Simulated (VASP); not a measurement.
Set up this calculation in VASP 6.6.1, as the native input.

```yaml
Task: relaxation of cell and atoms
Functional: PBEsol
Potentials_or_basis: VASP PAW PBE potentials, release 64 (Cs_sv)
Cutoff: 600 eV
k_mesh: 4 × 4 × 4
Occupations: fermi-dirac, width 0.05 eV
Spin: no spin polarisation
Target_pressure: 5 GPa
Dipole_correction: no
Further_INCAR_settings: ALGO = Normal; EDIFF = 1e-07; IBRION = 2; EDIFFG = -0.02; NSW = 80; ISIF = 3
```

The structure of Cs lies in POSCAR:

```
Cs
1.0
    0.0000000000      5.2550000000      5.2550000000
    5.2550000000      0.0000000000      5.2550000000
    5.2550000000      5.2550000000      0.0000000000
Cs
2
Direct
    0.0000000000      0.0000000000      0.0000000000
    0.2500000000      0.2500000000      0.2500000000
```

This isn't the form of Cs at room conditions, which is bcc.

One way to write it, as run:

INCAR

```
ALGO = Normal
EDIFF = 1E-7
EDIFFG = -0.02
ENCUT = 600
GGA = PS
IBRION = 2
ISIF = 3
ISMEAR = -1
LASPH = T
LCHARG = F
LREAL = F
LWAVE = F
NELM = 60
NSW = 80
PREC = Accurate
PSTRESS = 50.0
SIGMA = 0.05
```

KPOINTS

```
k-points
0
Gamma
  4 4 4
```

Potentials or basis: VASP PAW PBE potentials, release 64 (Cs_sv).

Launch:

```sh
$ cat potpaw_PBE.64/Cs_sv/POTCAR > POTCAR
$ mpirun -np 1 vasp_std > vasp.out
```

Results of the run:

The relaxed volume is 54.25 Å³/atom and the relaxed cell is a = 5.354 Å, b = 5.354 Å, c = 5.354 Å, α = 60.00°, β = 60.00°, γ = 60.00°. The space group after relaxing (to 0.1 Å) is Fd-3m (No. 227) and the energy change on relaxing (the run minimises the enthalpy) is +595.9 meV/atom. The ionic steps are 16 and the pressure after relaxing is 5.0 GPa. The band gap on the k mesh is zero (bands 9 and 10 overlap by 0.49 eV).

Caveat: the cell is relaxed towards a set pressure, so the run minimises the enthalpy, not the energy; the volume moved by over 15 % at a fixed basis, so the end points are rough; the PAW data sets were made with another functional, which shifts forces and pressure a little; spin-orbit coupling is left out, which moves the levels of the heavy elements.

Run time: 7 min on 1 thread of Intel(R) Xeon(R) 6975P-C (Granite Rapids) (shared host), peak memory 0.52 GiB.
